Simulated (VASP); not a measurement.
# PtSe2 (Fm-3m) in VASP: a series of runs

PtSe2 is run at these levels: r2SCAN, r2SCAN+D3(BJ); tasks: single point.

Everything below comes from runs of VASP 6.6.1. Logs are shortened: lines on timing, memory, paths and dates and some standing lists are left out, and cuts for length are marked.

**1. The cell of the first run**

It takes space group Fm-3m (No. 225, cubic). Conventional cell: a = 6.262 Å, b = 6.262 Å, c = 6.262 Å, α = 90.00°, β = 90.00°, γ = 90.00°. Pt (site symmetry m-3m) has 8 Se at 2.71 Å within 3.6 Å. Within 3.6 Å of Se (site symmetry -43m) lie 4 Pt at 2.71 Å and 6 Se at 3.13 Å.

**2. Single point, r2SCAN**

The input, POSCAR:

```
PtSe2
1.0
    0.0000000000      3.1308957809      3.1308957809
    3.1308957809      0.0000000000      3.1308957809
    3.1308957809      3.1308957809      0.0000000000
Pt Se
1 2
Direct
    0.0000000000      0.0000000000      0.0000000000
    0.2500000000      0.2500000000      0.2500000000
    0.7500000000      0.7500000000      0.7500000000
```

The input, INCAR.step1:

```
SYSTEM = PtSe2
ALGO     = Normal         ! electronic algorithm
EDIFF    = 1E-5           ! SCF threshold, eV
ENCUT    = 550            ! plane-wave cutoff, eV
GGA      = PE             ! functional
GGA_COMPAT= .False.      
ISMEAR   = 0              ! smearing method
LASPH    = .True.         ! aspherical terms in the spheres
LCHARG   = .False.        ! write CHGCAR
LREAL    = .False.        ! projectors in reciprocal space
LWAVE    = .True.         ! write WAVECAR
NBANDS   = 18             ! bands
NELM     = 120            ! most SCF steps
PREC     = Accurate       ! precision mode
SIGMA    = 0.05           ! smearing width, eV
```

The input, INCAR.step2:

```
SYSTEM = PtSe2
ALGO     = Normal         ! electronic algorithm
EDIFF    = 1E-6           ! SCF threshold, eV
ENCUT    = 550            ! plane-wave cutoff, eV
GGA_COMPAT= .False.      
ISIF     = 2              ! what is computed and relaxed
ISMEAR   = 0              ! smearing method
ISTART   = 1            
LASPH    = .True.         ! aspherical terms in the spheres
LCHARG   = .True.         ! write CHGCAR
LELF     = .True.         ! ELF
LMIXTAU  = .True.       
LREAL    = .False.        ! projectors in reciprocal space
LVHAR    = .True.       
LWAVE    = .False.        ! write WAVECAR
METAGGA  = R2SCAN         ! meta-GGA
NBANDS   = 18             ! bands
NELM     = 120            ! most SCF steps
PREC     = Accurate       ! precision mode
SIGMA    = 0.05           ! smearing width, eV
```

The input, KPOINTS:

```
k-points
0
Gamma
  6 6 6
  0 0 0
```

Potentials or basis: VASP PAW PBE potentials, release 64 (Pt, Se).

On the command line:

```sh
$ cat potpaw_PBE.64/Pt/POTCAR potpaw_PBE.64/Se/POTCAR > POTCAR
$ cp INCAR.step1 INCAR
$ mpirun -np 1 vasp_std > vasp.out
$ cp INCAR.step2 INCAR
$ mpirun -np 1 vasp_std > vasp.out
```

OUTCAR:

```text
SYSTEM = PtSe2
   EDIFF = 1E-6
   ENCUT = 550
   ISIF = 2
   ISMEAR = 0
   ISTART = 1
   LASPH = .True.
   LREAL = .False.
   METAGGA = R2SCAN
   NELM = 120
   PREC = Accurate

 ion  position               nearest neighbor table
   1  0.000  0.000  0.000-   3 2.71   3 2.71   3 2.71   2 2.71   3 2.71   2 2.71   2 2.71   2 2.71

   2  0.250  0.250  0.250-   1 2.71   1 2.71   1 2.71   1 2.71
   3  0.750  0.750  0.750-   1 2.71   1 2.71   1 2.71   1 2.71

  LATTYP: Found a face centered cubic cell.
 ALAT       =     6.2617915618

  Lattice vectors:

 A1 = (   0.0000000000,   3.1308957809,   3.1308957809)
 A2 = (   3.1308957809,   0.0000000000,   3.1308957809)
 A3 = (   3.1308957809,   3.1308957809,   0.0000000000)

Analysis of symmetry for initial positions (statically):
=====================================================================
 Subroutine PRICEL returns:
 Original cell was already a primitive cell.

 Routine SETGRP: Setting up the symmetry group for a
 face centered cubic supercell.

 Subroutine GETGRP returns: Found 48 space group operations
 (whereof 48 operations were pure point group operations)
 out of a pool of 48 trial point group operations.

The static configuration has the point symmetry O_h .

Analysis of symmetry for dynamics (positions and initial velocities):
=====================================================================
 Subroutine PRICEL returns:
 Original cell was already a primitive cell.

 Routine SETGRP: Setting up the symmetry group for a
 face centered cubic supercell.

 Subroutine GETGRP returns: Found 48 space group operations
 (whereof 48 operations were pure point group operations)
 out of a pool of 48 trial point group operations.

The dynamic configuration has the point symmetry O_h .

 Subroutine INISYM returns: Found 48 space group operations
 (whereof 48 operations are pure point group operations),
 and found     1 'primitive' translations

----------------------------------------------------------------------------------------

                                     Primitive cell

  volume of cell :      61.3813

  direct lattice vectors                    reciprocal lattice vectors
[... 76 lines left out ...]
   LSORBIT =      F    spin-orbit coupling
   LASPH  =      T    aspherical Exc in radial PAW
   ENCUT  =  550.0 eV  40.42 Ry    6.36 a.u.   8.47  8.47  8.47*2*pi/ulx,y,z
   NELM   =    120;   NELMIN=  2; NELMDL=  0     # of ELM steps
   EDIFF  = 0.1E-05   stopping-criterion for ELM
   LREAL  =      F    real-space projection
   EDIFFG = 0.1E-04   stopping-criterion for IOM
   NSW    =      0    number of steps for IOM
   IBRION =     -1    ionic relax: 0-MD 1-quasi-New 2-CG
   NFREE  =      0    steps in history (QN), initial steepest desc. (CG)
   ISIF   =      2    stress and relaxation
   ISYM   =      2    0-nonsym 1-usesym 2-fastsym
   POTIM  = 0.5000    time-step for ionic-motion
   TEBEG  =    0.0;   TEEND  =   0.0 temperature during run
   PSTRESS=    0.0 pullay stress
   NELECT =      22.0000    total number of electrons
   NUPDOWN=      -1.0000    fix difference up-down
   EMIN   =  10.00;   EMAX   =-10.00  energy-range for DOS
   EFERMI =   0.00;   METHOD = LEGACY
   ISMEAR =     0;   SIGMA  =   0.05  broadening in eV -4-tet -1-fermi 0-gaus
   EFERMI_NEDOS =   21; number of points for ismear=-14 and -15
   IALGO  =     38    algorithm
   IMIX   =      4    mixing-type and parameters
     AMIX     =   0.40;   BMIX     =  1.00
     AMIX_MAG =   1.60;   BMIX_MAG =  1.00
  volume/ion in A,a.u.               =      20.46       138.07
  Fermi-wavevector in a.u.,A,eV,Ry     =   1.162886  2.197536 18.399209  1.352304
  Thomas-Fermi vector in A             =   2.299442
   LORBIT       =      0    0 simple, 1 ext, 2 COOP (PROOUT), +10 PAW based schemes
   METAGGA = R2SCAN    functional components
   LHFCALC =     F    Hartree Fock is set to
   AEXX    =    0.0000 exact exchange contribution
   IVDW    =     0    specifies the selected vdW correction
   LEPSILON=     F    determine dielectric tensor
   LRPA    =     F    only Hartree local field effects (RPA)
 non-spin polarized calculation
 Gauss-broadening in eV      SIGMA  =   0.05
  energy-cutoff  :      550.00
  volume of cell :       61.38
 maximum number of plane-waves:      1820
 NGX is ok and might be reduce to    36

 number of electron      22.0000000 magnetization

 Free energy of the ion-electron system (eV)
  ---------------------------------------------------
  ext. energy  EPLUGINS =         0.00000000
  ---------------------------------------------------
  free energy    TOTEN  =       -79.62805795 eV

  energy without entropy =      -79.62326414  energy(sigma->0) =      -79.62566105

 E-fermi :   6.7869     XC(G=0): -11.3361

 val. band max:        6.7727018288   @ k =   0.1667   0.0000   0.0000
 cond. band min:       6.8162384923   @ k =   0.1667   0.1667   0.0000
 fundamental gap:      0.0435366635
 Fermi energy:         6.7868894472

 k-point     1 :       0.0000    0.0000    0.0000
  band No.  band energies     occupation
      1     -10.0876      2.00000
      2      -5.9566      2.00000
      3      -0.3823      2.00000
      4      -0.3823      2.00000
      5      -0.3823      2.00000
      6       2.6179      2.00000
[... 313 lines left out ...]
      5       1.1669      2.00000
      6       1.7206      2.00000
[... 10 lines left out ...]
     17      15.7680      0.00000
     18      16.7566      0.00000

------------------------ aborting loop because EDIFF is reached ----------------------------------------

  FORCE on cell =-STRESS in cart. coord.  units (eV):
  Direction    XX          YY          ZZ          XY          YZ          ZX
  --------------------------------------------------------------------------------------
  -------------------------------------------------------------------------------------
  Total       -0.0063720     -0.0063720     -0.0063720      0.0000000     -0.0000000      0.0000000
  in kB       -0.1663212     -0.1663212     -0.1663212      0.0000000     -0.0000000      0.0000000
  external PRESSURE =      -0.1663212 kB  Pullay stress =       0.0000000 kB

 VOLUME and BASIS-vectors are now :
 -----------------------------------------------------------------------------
  energy-cutoff  :      550.00
  volume of cell :       61.38
      direct lattice vectors                 reciprocal lattice vectors
     0.000000000  3.130895781  3.130895781    -0.159698704  0.159698704  0.159698704
     3.130895781  0.000000000  3.130895781     0.159698704 -0.159698704  0.159698704
     3.130895781  3.130895781  0.000000000     0.159698704  0.159698704 -0.159698704

 POSITION                                       TOTAL-FORCE (eV/Angst)
 -----------------------------------------------------------------------------------
      0.00000      0.00000      0.00000        -0.000000     -0.000000     -0.000000
      1.56545      1.56545      1.56545         0.000000      0.000000      0.000000
      4.69634      4.69634      4.69634        -0.000000     -0.000000     -0.000000
 -----------------------------------------------------------------------------------
    total drift:                               -0.000000      0.000000      0.000000

  FREE ENERGIE OF THE ION-ELECTRON SYSTEM (eV)
  ---------------------------------------------------
  free  energy   TOTEN  =       -79.6280579488 eV

  energy  without entropy=      -79.6232641434  energy(sigma->0) =      -79.62566105
```

OSZICAR.step1:

```text
N       E                     dE             d eps       ncg     rms          rms(c)
DAV:   1     0.113749667124E+03    0.11375E+03   -0.10584E+04   584   0.114E+03
DAV:   2    -0.755979416422E+01   -0.12131E+03   -0.11735E+03   686   0.211E+02
DAV:   3    -0.132668913438E+02   -0.57071E+01   -0.56517E+01   706   0.452E+01
DAV:   4    -0.133205590316E+02   -0.53668E-01   -0.53548E-01   676   0.462E+00
DAV:   5    -0.133210816577E+02   -0.52263E-03   -0.52261E-03   666   0.468E-01    0.116E+01
DAV:   6    -0.131384763238E+02    0.18261E+00   -0.39119E+00   610   0.156E+01    0.966E+00
DAV:   7    -0.128343132378E+02    0.30416E+00   -0.90797E-01   610   0.822E+00    0.457E+00
DAV:   8    -0.128258665200E+02    0.84467E-02   -0.66465E-02   612   0.149E+00    0.968E-01
DAV:   9    -0.128230620174E+02    0.28045E-02   -0.72239E-03   622   0.707E-01    0.256E-01
DAV:  10    -0.128230127860E+02    0.49231E-04   -0.22408E-03   614   0.256E-01    0.517E-02
DAV:  11    -0.128229857685E+02    0.27018E-04   -0.79675E-05   630   0.628E-02    0.292E-02
DAV:  12    -0.128229887946E+02   -0.30261E-05   -0.14783E-05   498   0.198E-02
   1 F= -.12822989E+02 E0= -.12820601E+02  d E =-.477581E-02
```

It took 68 s on 1 thread of Intel Xeon 8481C, shared host; peak memory 0.21 GiB.

Results:

```
Free energy            : -79.6281 eV
Pressure               : 0.0 GPa
Band gap on the k mesh : zero (bands 11 and 12 overlap by 0.41 eV)
```

Caveat: the structure was generated, so it needn't be the stable form of PtSe2; the PAW data sets were made with another functional, which shifts forces and pressure a little; spin-orbit coupling is left out, which moves the levels of the heavy elements.

**3. Single point, r2SCAN+D3(BJ)**

POSCAR is that of step 2.

The input, INCAR.step1:

```
PREC = Accurate
ENCUT = 550
ISMEAR = -1
SIGMA = 0.02
LREAL = False
LASPH = True
NELM = 120
NBANDS = 18
GGA = PE
ALGO = Normal
EDIFF = 1E-5
LWAVE = True
LCHARG = False
GGA_COMPAT = False
```

The input, INCAR.step2:

```
PREC = Accurate
ENCUT = 550
EDIFF = 1E-6
ISMEAR = -1
SIGMA = 0.02
LREAL = False
LASPH = True
NELM = 120
ALGO = Normal
ISIF = 2
LWAVE = False
LCHARG = False
METAGGA = R2SCAN
LMIXTAU = True
IVDW = 12
VDW_S6 = 1.0
VDW_S8 = 0.78981345
VDW_A1 = 0.49484001
VDW_A2 = 5.73083694
NBANDS = 18
ISTART = 1
GGA_COMPAT = False
```

The input, KPOINTS:

```
Automatic mesh
0
Gamma
  6 6 6
```

Potentials or basis: VASP PAW PBE potentials, release 64 (Pt, Se).

On the command line:

```sh
$ cat potpaw_PBE.64/Pt/POTCAR potpaw_PBE.64/Se/POTCAR > POTCAR
$ cp INCAR.step1 INCAR
$ mpirun -np 1 vasp_std > vasp.out
$ cp INCAR.step2 INCAR
$ mpirun -np 1 vasp_std > vasp.out
```

Run time: 54 s. Hardware: 1 thread of Intel Xeon 8481C, shared host; peak memory 0.23 GiB.

Results (log left out):

| Item | Value |
| --- | --- |
| Free energy | -80.2995 eV |
| Pressure | -1.8 GPa |
| Band gap on the k mesh | zero (bands 11 and 12 overlap by 0.41 eV) |
| Dispersion energy per atom | -0.224 eV |

Levels at points of the mesh, in eV from the Fermi level:
```tsv
k point	band 7	band 8	band 9	band 10	band 11	band 12	band 13	band 14	band 15	band 16
(0.00, 0.00, 0.00)	-4.17	-1.46	-1.46	-1.46	0.04	0.04	0.04	1.96	3.50	3.50
(0.50, 0.00, 0.00)	-4.03	-3.98	-3.98	-3.89	-2.61	0.16	0.16	4.63	6.47	7.53
(0.50, 0.50, 0.00)	-4.93	-4.07	-3.83	-2.81	0.40	1.30	1.30	1.86	6.90	7.53
```

Caveat: the structure was generated, so it needn't be the stable form of PtSe2; the PAW data sets were made with another functional, which shifts forces and pressure a little; spin-orbit coupling is left out, which moves the levels of the heavy elements.

**4. Single point, r2SCAN**

POSCAR is that of step 3.

The input, INCAR.step1:

```
ALGO = Normal
EDIFF = 1E-5
ENCUT = 550
GGA = PE
GGA_COMPAT = False
ISMEAR = 1
LASPH = True
LCHARG = False
LREAL = False
LWAVE = True
NBANDS = 18
NELM = 120
PREC = Accurate
SIGMA = 0.5
```

The input, INCAR.step2:

```
ALGO = Normal
EDIFF = 1E-6
ENCUT = 550
GGA_COMPAT = False
ISIF = 2
ISMEAR = 1
ISTART = 1
LASPH = True
LCHARG = False
LMIXTAU = True
LREAL = False
LWAVE = False
METAGGA = R2SCAN
NBANDS = 18
NELM = 120
PREC = Accurate
SIGMA = 0.5
```

The input, KPOINTS:

```
k-points
0
Gamma
  6 6 6
```

On the command line:

```sh
$ cat potpaw_PBE.64/Pt/POTCAR potpaw_PBE.64/Se/POTCAR > POTCAR
$ cp INCAR.step1 INCAR
$ mpirun -np 1 vasp_std > vasp.out
$ cp INCAR.step2 INCAR
$ mpirun -np 1 vasp_std > vasp.out
```

Run time: 73 s. Hardware: 1 thread of Intel Xeon 8481C, shared host; peak memory 0.21 GiB.

It converged, with:

```
Free energy            : -79.6389 eV
Pressure               : 0.0 GPa
Band gap on the k mesh : zero (bands 11 and 12 overlap by 0.39 eV)
```

Levels at points of the mesh, in eV from the Fermi level:
| k point | band 9 | band 10 | band 11 | band 12 | band 13 | band 14 |
| --- | --- | --- | --- | --- | --- | --- |
| (0.00, 0.00, 0.00) | -1.33 | -1.33 | 0.19 | 0.19 | 0.19 | 2.10 |
| (0.50, 0.00, 0.00) | -3.85 | -3.76 | -2.46 | 0.30 | 0.30 | 4.77 |
| (0.50, 0.50, 0.00) | -3.67 | -2.65 | 0.53 | 1.43 | 1.43 | 2.01 |

Caveat: the structure was generated, so it needn't be the stable form of PtSe2; the PAW data sets were made with another functional, which shifts forces and pressure a little; spin-orbit coupling is left out, which moves the levels of the heavy elements.

**5. Single point, r2SCAN**

POSCAR is that of step 4.

The input, INCAR.step1:

```
SYSTEM = PtSe2
PREC = Accurate
ENCUT = 550
ISMEAR = -1
SIGMA = 0.02
LREAL = .False.
LASPH = .True.
NELM = 120
NBANDS = 18
GGA = PE
ALGO = Normal
EDIFF = 1E-5
LWAVE = .True.
LCHARG = .False.
GGA_COMPAT = .False.
```

The input, INCAR.step2:

```
SYSTEM = PtSe2
PREC = Accurate
ENCUT = 550
EDIFF = 1E-6
ISMEAR = -1
SIGMA = 0.02
LREAL = .False.
LASPH = .True.
NELM = 120
ALGO = Normal
ISIF = 2
LWAVE = .False.
LCHARG = .False.
METAGGA = R2SCAN
LMIXTAU = .True.
NBANDS = 18
ISTART = 1
GGA_COMPAT = .False.
```

The input, KPOINTS:

```
Automatic mesh
0
Gamma
  5 5 5
  0 0 0
```

On the command line:

```sh
$ cat potpaw_PBE.64/Pt/POTCAR potpaw_PBE.64/Se/POTCAR > POTCAR
$ cp INCAR.step1 INCAR
$ mpirun -np 1 vasp_std > vasp.out
$ cp INCAR.step2 INCAR
$ mpirun -np 1 vasp_std > vasp.out
```

It took 37 s on 1 thread of Intel Xeon 8481C, shared host; peak memory 0.21 GiB.

The run converged. Its results:

```
Free energy            : -79.6448 eV
Pressure               : 0.0 GPa
Band gap on the k mesh : zero (bands 11 and 12 overlap by 0.32 eV)
```

Levels at points of the mesh, in eV from the Fermi level:
| k point | band 9 | band 10 | band 11 | band 12 | band 13 | band 14 |
| --- | --- | --- | --- | --- | --- | --- |
| (0.00, 0.00, 0.00) | -1.48 | -1.48 | 0.03 | 0.03 | 0.03 | 1.95 |

Caveat: the structure was generated, so it needn't be the stable form of PtSe2; the PAW data sets were made with another functional, which shifts forces and pressure a little; spin-orbit coupling is left out, which moves the levels of the heavy elements.

**6. The runs side by side**

| level | k mesh | smearing | gap on the mesh (eV) | pressure (GPa) |
| --- | --- | --- | --- | --- |
| r2SCAN | 6 × 6 × 6 | gaussian 0.05 eV | none | 0.0 |
| r2SCAN+D3(BJ) | 6 × 6 × 6 | fermi-dirac 0.02 eV | none | -1.8 |
| r2SCAN | 6 × 6 × 6 | methfessel-paxton 0.5 eV | none | 0.0 |
| r2SCAN | 5 × 5 × 5 | fermi-dirac 0.02 eV | none | 0.0 |

Alike in all rows: task single point; potentials or basis VASP PAW PBE potentials, release 64 (Pt, Se); no spin polarisation; cell as given; cutoff (eV) 550.

The pressure there spans -1.8 GPa (r2SCAN+D3(BJ)) to 0.0 GPa (r2SCAN); a positive pressure means that this level wants a larger cell, a negative one a smaller.

Caveats: the structure was generated, so it needn't be the stable form of PtSe2; the PAW data sets were made with another functional, which shifts forces and pressure a little; spin-orbit coupling is left out, which moves the levels of the heavy elements.

Total energies depend on the potentials used, so only differences within one code and one set of settings carry meaning.

The gap in the log of VASP goes by the Fermi energy; the results here count the filled bands.